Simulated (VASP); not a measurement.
# CdO2 (Pa-3) in VASP: single point with r2SCAN

Aim: the single point of CdO2 with r2SCAN.

Program: VASP 6.6.1. These are calculated values, not measurements. Logs are shortened: lines on timing, memory, paths and dates and some standing lists are left out, and cuts for length are marked.

### 1 The cell of the first run

It takes space group Pa-3 (No. 205, cubic). The conventional cell has a = 5.313 Å, b = 5.313 Å, c = 5.313 Å, α = 90.00°, β = 90.00°, γ = 90.00°. Cd (site symmetry -3) has 12 O at 2.31 to 3.14 Å within 3.2 Å. Within 2.0 Å of O (site symmetry 3) lie 1 O at 1.49 Å.

### 2 Single point, r2SCAN

POSCAR

```
CdO2
1.0
    5.3132830338      0.0000000000      0.0000000000
    0.0000000000      5.3132830338      0.0000000000
    0.0000000000      0.0000000000      5.3132830338
Cd O
4 8
Direct
    0.5000000000      0.0000000000      0.0000000000
    0.0000000000      0.0000000000      0.5000000000
    0.0000000000      0.5000000000      0.0000000000
    0.5000000000      0.5000000000      0.5000000000
    0.0807323430      0.4192676570      0.5807323430
    0.4192676570      0.5807323430      0.0807323430
    0.5807323430      0.0807323430      0.4192676570
    0.9192676570      0.9192676570      0.9192676570
    0.0807323430      0.0807323430      0.0807323430
    0.4192676570      0.9192676570      0.5807323430
    0.5807323430      0.4192676570      0.9192676570
    0.9192676570      0.5807323430      0.4192676570
```

INCAR.step1

```
PREC = Accurate ; ENCUT = 520
ISMEAR = 0 ; SIGMA = 0.1
LREAL = F ; LASPH = T
NELM = 80 ; NBANDS = 60
GGA = PE ; ALGO = Normal
EDIFF = 1E-4 ; LWAVE = T
LCHARG = F
```

INCAR.step2

```
PREC = Accurate ; ENCUT = 520
EDIFF = 1E-6 ; ISMEAR = 0
SIGMA = 0.1 ; LREAL = F
LASPH = T ; NELM = 80
ALGO = Normal ; ISIF = 2
LWAVE = F ; LCHARG = F
METAGGA = R2SCAN ; LMIXTAU = T
NBANDS = 60 ; ISTART = 1
```

KPOINTS

```
regular mesh
0
Gamma
  4 4 4
```

Potentials or basis: VASP PAW PBE potentials, release 64 (Cd, O).

On the command line:

```bash
$ cat potpaw_PBE.64/Cd/POTCAR potpaw_PBE.64/O/POTCAR > POTCAR
$ cp INCAR.step1 INCAR
$ mpirun -np 1 vasp_std > vasp.out
$ cp INCAR.step2 INCAR
$ mpirun -np 1 vasp_std > vasp.out
```

OUTCAR:

```text
PREC = Accurate
   ENCUT = 520
   EDIFF = 1E-6
   ISMEAR = 0
   LREAL = F
   LASPH = T
   NELM = 80
   ISIF = 2
   METAGGA = R2SCAN
   ISTART = 1

 ion  position               nearest neighbor table
   1  0.500  0.000  0.000-   6 2.31   7 2.31   8 2.31   9 2.31  10 2.31  11 2.31   2 3.76   3 3.76
                             4 3.76   2 3.76   4 3.76   3 3.76   4 3.76   4 3.76   2 3.76   3 3.76
   2  0.000  0.000  0.500-   5 2.31   7 2.31   8 2.31   9 2.31  10 2.31  12 2.31   1 3.76   3 3.76
                             4 3.76   1 3.76   3 3.76   3 3.76   4 3.76   3 3.76   1 3.76   4 3.76
   3  0.000  0.500  0.000-   5 2.31   6 2.31   8 2.31   9 2.31  11 2.31  12 2.31   1 3.76   2 3.76
                             4 3.76   2 3.76   4 3.76   1 3.76   2 3.76   2 3.76   1 3.76   4 3.76
   4  0.500  0.500  0.500-   5 2.31   6 2.31   7 2.31  10 2.31  11 2.31  12 2.31   1 3.76   2 3.76
                             3 3.76   1 3.76   3 3.76   1 3.76   2 3.76   1 3.76   2 3.76   3 3.76
   5  0.081  0.419  0.581-  12 1.49   3 2.31   4 2.31   2 2.31
   6  0.419  0.581  0.081-  11 1.49   3 2.31   4 2.31   1 2.31
   7  0.581  0.081  0.419-  10 1.49   2 2.31   4 2.31   1 2.31
   8  0.919  0.919  0.919-   9 1.49   2 2.31   3 2.31   1 2.31
   9  0.081  0.081  0.081-   8 1.49   2 2.31   3 2.31   1 2.31
  10  0.419  0.919  0.581-   7 1.49   2 2.31   4 2.31   1 2.31
  11  0.581  0.419  0.919-   6 1.49   3 2.31   4 2.31   1 2.31
  12  0.919  0.581  0.419-   5 1.49   3 2.31   4 2.31   2 2.31

  LATTYP: Found a simple cubic cell.
 ALAT       =     5.3132830338

  Lattice vectors:

 A1 = (   5.3132830338,   0.0000000000,   0.0000000000)
 A2 = (   0.0000000000,   5.3132830338,   0.0000000000)
 A3 = (   0.0000000000,   0.0000000000,   5.3132830338)

Analysis of symmetry for initial positions (statically):
=====================================================================
 Subroutine PRICEL returns:
 Original cell was already a primitive cell.

 Routine SETGRP: Setting up the symmetry group for a
 simple cubic supercell.

 Subroutine GETGRP returns: Found 24 space group operations
 (whereof  6 operations were pure point group operations)
 out of a pool of 48 trial point group operations.

The static configuration has the point symmetry S_6 .
 The point group associated with its full space group is T_h .

Analysis of symmetry for dynamics (positions and initial velocities):
=====================================================================
 Subroutine PRICEL returns:
 Original cell was already a primitive cell.

 Routine SETGRP: Setting up the symmetry group for a
 simple cubic supercell.

 Subroutine GETGRP returns: Found 24 space group operations
 (whereof  6 operations were pure point group operations)
 out of a pool of 48 trial point group operations.

The dynamic configuration has the point symmetry S_6 .
 The point group associated with its full space group is T_h .

 Subroutine INISYM returns: Found 24 space group operations
 (whereof  6 operations are pure point group operations),
 and found     1 'primitive' translations

----------------------------------------------------------------------------------------

                                     Primitive cell

  volume of cell :     149.9992

  direct lattice vectors                    reciprocal lattice vectors
     5.313283034  0.000000000  0.000000000     0.188207553  0.000000000  0.000000000
     0.000000000  5.313283034  0.000000000     0.000000000  0.188207553  0.000000000
     0.000000000  0.000000000  5.313283034     0.000000000  0.000000000  0.188207553

  length of vectors
     5.313283034  5.313283034  5.313283034     0.188207553  0.188207553  0.188207553

  position of ions in fractional coordinates (direct lattice)
     0.500000000  0.000000000  0.000000000
     0.000000000  0.000000000  0.500000000
     0.000000000  0.500000000  0.000000000
     0.500000000  0.500000000  0.500000000
     0.080732343  0.419267657  0.580732343
     0.419267657  0.580732343  0.080732343
     0.580732343  0.080732343  0.419267657
     0.919267657  0.919267657  0.919267657
     0.080732343  0.080732343  0.080732343
     0.419267657  0.919267657  0.580732343
     0.580732343  0.419267657  0.919267657
     0.919267657  0.580732343  0.419267657

  ion indices of the primitive-cell ions
   primitive index   ion index
                 1           1
                 2           2
                 3           3
                 4           4
                 5           5
                 6           6
                 7           7
                 8           8
                 9           9
                10          10
                11          11
                12          12

----------------------------------------------------------------------------------------

 KPOINTS: regular mesh

Automatic generation of k-mesh.
 Grid dimensions read from file:
 generate k-points for:    4    4    4

 Generating k-lattice:

  Cartesian coordinates                     Fractional coordinates (reciprocal lattice)
     0.047051888  0.000000000  0.000000000     0.250000000  0.000000000  0.000000000
     0.000000000  0.047051888  0.000000000     0.000000000  0.250000000  0.000000000
     0.000000000  0.000000000  0.047051888     0.000000000  0.000000000  0.250000000

  Length of vectors
     0.047051888  0.047051888  0.047051888

  Shift w.r.t. Gamma in fractional coordinates (k-lattice)
     0.000000000  0.000000000  0.000000000

 Subroutine IBZKPT returns following result:
 ===========================================

 Found     11 irreducible k-points:

 Following reciprocal coordinates:
            Coordinates               Weight
  0.000000  0.000000  0.000000      1.000000
  0.250000  0.000000  0.000000      6.000000
  0.500000  0.000000  0.000000      3.000000
  0.250000  0.250000  0.000000     12.000000
  0.500000  0.250000  0.000000      6.000000
 -0.250000  0.500000  0.000000      6.000000
  0.500000  0.500000  0.000000      3.000000
  0.250000  0.250000  0.250000      8.000000
  0.500000  0.250000  0.250000     12.000000
  0.500000  0.500000  0.250000      6.000000
  0.500000  0.500000  0.500000      1.000000
   k-points           NKPTS =     11   k-points in BZ     NKDIM =     11   number of bands    NBANDS=     60
   number of dos      NEDOS =    301   number of ions     NIONS =     12
   total plane-waves  NPLWV =  64000
   dimension x,y,z NGX =    40 NGY =   40 NGZ =   40
   dimension x,y,z NGXF=    80 NGYF=   80 NGZF=   80
   ions per type =               4   8
   NGX,Y,Z   is equivalent  to a cutoff of  12.52, 12.52, 12.52 a.u.
   NGXF,Y,Z  is equivalent  to a cutoff of  25.03, 25.03, 25.03 a.u.
 SYSTEM =  unknown system
   PREC   = accura    normal or accurate (medium, high low for compatibility)
   ISTART =      1    job   : 0-new  1-cont  2-samecut
   ICHARG =      0    charge: 1-file 2-atom 10-const
   ISPIN  =      1    spin polarized calculation?
   LNONCOLLINEAR =      F non collinear calculations
   LSORBIT =      F    spin-orbit coupling
   LASPH  =      T    aspherical Exc in radial PAW
   ENCUT  =  520.0 eV  38.22 Ry    6.18 a.u.   9.88  9.88  9.88*2*pi/ulx,y,z
   NELM   =     80;   NELMIN=  2; NELMDL=  0     # of ELM steps
   EDIFF  = 0.1E-05   stopping-criterion for ELM
   LREAL  =      F    real-space projection
   EDIFFG = 0.1E-04   stopping-criterion for IOM
   NSW    =      0    number of steps for IOM
   IBRION =     -1    ionic relax: 0-MD 1-quasi-New 2-CG
   NFREE  =      0    steps in history (QN), initial steepest desc. (CG)
   ISIF   =      2    stress and relaxation
   ISYM   =      2    0-nonsym 1-usesym 2-fastsym
   POTIM  = 0.5000    time-step for ionic-motion
   TEBEG  =    0.0;   TEEND  =   0.0 temperature during run
   PSTRESS=    0.0 pullay stress
   NELECT =      96.0000    total number of electrons
   NUPDOWN=      -1.0000    fix difference up-down
   EMIN   =  10.00;   EMAX   =-10.00  energy-range for DOS
   EFERMI =   0.00;   METHOD = LEGACY
   ISMEAR =     0;   SIGMA  =   0.10  broadening in eV -4-tet -1-fermi 0-gaus
   EFERMI_NEDOS =   21; number of points for ismear=-14 and -15
   IALGO  =     38    algorithm
   IMIX   =      4    mixing-type and parameters
     AMIX     =   0.40;   BMIX     =  1.00
     AMIX_MAG =   1.60;   BMIX_MAG =  1.00
  volume/ion in A,a.u.               =      12.50        84.35
  Fermi-wavevector in a.u.,A,eV,Ry     =   1.410811  2.666047 27.080883  1.990389
  Thomas-Fermi vector in A             =   2.532727
   LORBIT       =      0    0 simple, 1 ext, 2 COOP (PROOUT), +10 PAW based schemes
   METAGGA = R2SCAN    functional components
   LHFCALC =     F    Hartree Fock is set to
   AEXX    =    0.0000 exact exchange contribution
   IVDW    =     0    specifies the selected vdW correction
   LEPSILON=     F    determine dielectric tensor
   LRPA    =     F    only Hartree local field effects (RPA)
 non-spin polarized calculation
 Gauss-broadening in eV      SIGMA  =   0.10
  energy-cutoff  :      520.00
  volume of cell :      150.00
 maximum number of plane-waves:      4076
   NGX = 19   NGY = 19   NGZ = 19

 number of electron      96.0000091 magnetization

 Free energy of the ion-electron system (eV)
  ---------------------------------------------------
  ext. energy  EPLUGINS =         0.00000000
  ---------------------------------------------------
  free energy    TOTEN  =      -136.23695155 eV

  energy without entropy =     -136.23695155  energy(sigma->0) =     -136.23695155

 E-fermi :   2.4778     XC(G=0): -11.5426

 val. band max:        1.9975778601   @ k =   0.0000   0.0000   0.0000
 cond. band min:       3.9101281010   @ k =   0.2500   0.0000   0.0000
 fundamental gap:      1.9125502408
 Fermi energy:         2.4778114946

 k-point     1 :       0.0000    0.0000    0.0000
  band No.  band energies     occupation
      1     -20.8890      2.00000
      2     -20.5749      2.00000
      3     -20.5749      2.00000
      4     -20.5749      2.00000
      5     -14.4595      2.00000
      6     -14.4595      2.00000
[... 52 lines left out ...]
     59      11.1011      0.00000
     60      12.7591      0.00000

 k-point     2 :       0.2500    0.0000    0.0000
  band No.  band energies     occupation
      1     -20.8332      2.00000
      2     -20.6094      2.00000
      3     -20.5618      2.00000
      4     -20.5618      2.00000
      5     -14.5036      2.00000
      6     -14.4981      2.00000
[... 52 lines left out ...]
     59      11.2957      0.00000
     60      11.3220      0.00000

 k-point     3 :       0.5000    0.0000    0.0000
  band No.  band energies     occupation
      1     -20.7104      2.00000
      2     -20.7104      2.00000
      3     -20.5484      2.00000
      4     -20.5484      2.00000
      5     -14.5418      2.00000
      6     -14.5418      2.00000
[... 493 lines left out ...]
     59       9.2959      0.00000
     60       9.2959      0.00000

 k-point    11 :       0.5000    0.5000    0.5000
  band No.  band energies     occupation
      1     -20.5754      2.00000
      2     -20.5754      2.00000
      3     -20.5754      2.00000
      4     -20.5754      2.00000
      5     -14.6793      2.00000
      6     -14.6793      2.00000
[... 52 lines left out ...]
     59       8.3263      0.00000
     60       8.3263      0.00000

------------------------ aborting loop because EDIFF is reached ----------------------------------------

  FORCE on cell =-STRESS in cart. coord.  units (eV):
  Direction    XX          YY          ZZ          XY          YZ          ZX
  --------------------------------------------------------------------------------------
  -------------------------------------------------------------------------------------
  Total        1.4686860      1.4686860      1.4686860     -0.0000000     -0.0000000      0.0000000
  in kB       15.6873892     15.6873892     15.6873892     -0.0000000     -0.0000000      0.0000000
  external PRESSURE =      15.6873892 kB  Pullay stress =       0.0000000 kB

 VOLUME and BASIS-vectors are now :
 -----------------------------------------------------------------------------
  energy-cutoff  :      520.00
  volume of cell :      150.00
      direct lattice vectors                 reciprocal lattice vectors
     5.313283034  0.000000000  0.000000000     0.188207553  0.000000000  0.000000000
     0.000000000  5.313283034  0.000000000     0.000000000  0.188207553  0.000000000
     0.000000000  0.000000000  5.313283034     0.000000000  0.000000000  0.188207553

 POSITION                                       TOTAL-FORCE (eV/Angst)
 -----------------------------------------------------------------------------------
      2.65664      0.00000      0.00000         0.000000      0.000000     -0.000000
      0.00000      0.00000      2.65664         0.000000      0.000000     -0.000000
      0.00000      2.65664      0.00000         0.000000      0.000000     -0.000000
      2.65664      2.65664      2.65664         0.000000      0.000000     -0.000000
      0.42895      2.22769      3.08560         0.119745     -0.119745      0.119745
      2.22769      3.08560      0.42895        -0.119745      0.119745      0.119745
      3.08560      0.42895      2.22769         0.119745      0.119745     -0.119745
      4.88433      4.88433      4.88433        -0.119745     -0.119745     -0.119745
      0.42895      0.42895      0.42895         0.119745      0.119745      0.119745
      2.22769      4.88433      3.08560        -0.119745     -0.119745      0.119745
      3.08560      2.22769      4.88433         0.119745     -0.119745     -0.119745
      4.88433      3.08560      2.22769        -0.119745      0.119745     -0.119745
 -----------------------------------------------------------------------------------
    total drift:                                0.000000      0.000000      0.000000

  FREE ENERGIE OF THE ION-ELECTRON SYSTEM (eV)
  ---------------------------------------------------
  free  energy   TOTEN  =      -136.2369515527 eV

  energy  without entropy=     -136.2369515527  energy(sigma->0) =     -136.23695155
```

Run time: 4.9 min. Hardware: 1 thread of Intel Xeon Platinum 8259CL at 2.50GHz (Skylake/Cascade Lake), shared host; peak memory 0.29 GiB.

What came out:

* Free energy: -136.2370 eV
* Pressure: 1.6 GPa
* Largest force: 0.207 eV/Å
* Band gap on the k mesh: 1.91 eV (least direct gap 1.98 eV)

Forces on the atoms (eV/Å):
```
Cd   0.000  0.000  0.000
Cd   0.000  0.000  0.000
Cd   0.000  0.000  0.000
Cd   0.000  0.000  0.000
O    0.120 -0.120  0.120
O   -0.120  0.120  0.120
O    0.120  0.120 -0.120
O   -0.120 -0.120 -0.120
O    0.120  0.120  0.120
O   -0.120 -0.120  0.120
O    0.120 -0.120 -0.120
O   -0.120  0.120 -0.120
```

Caveat: the PAW data sets were made with another functional, which shifts forces and pressure a little. A k mesh can miss the band edges.
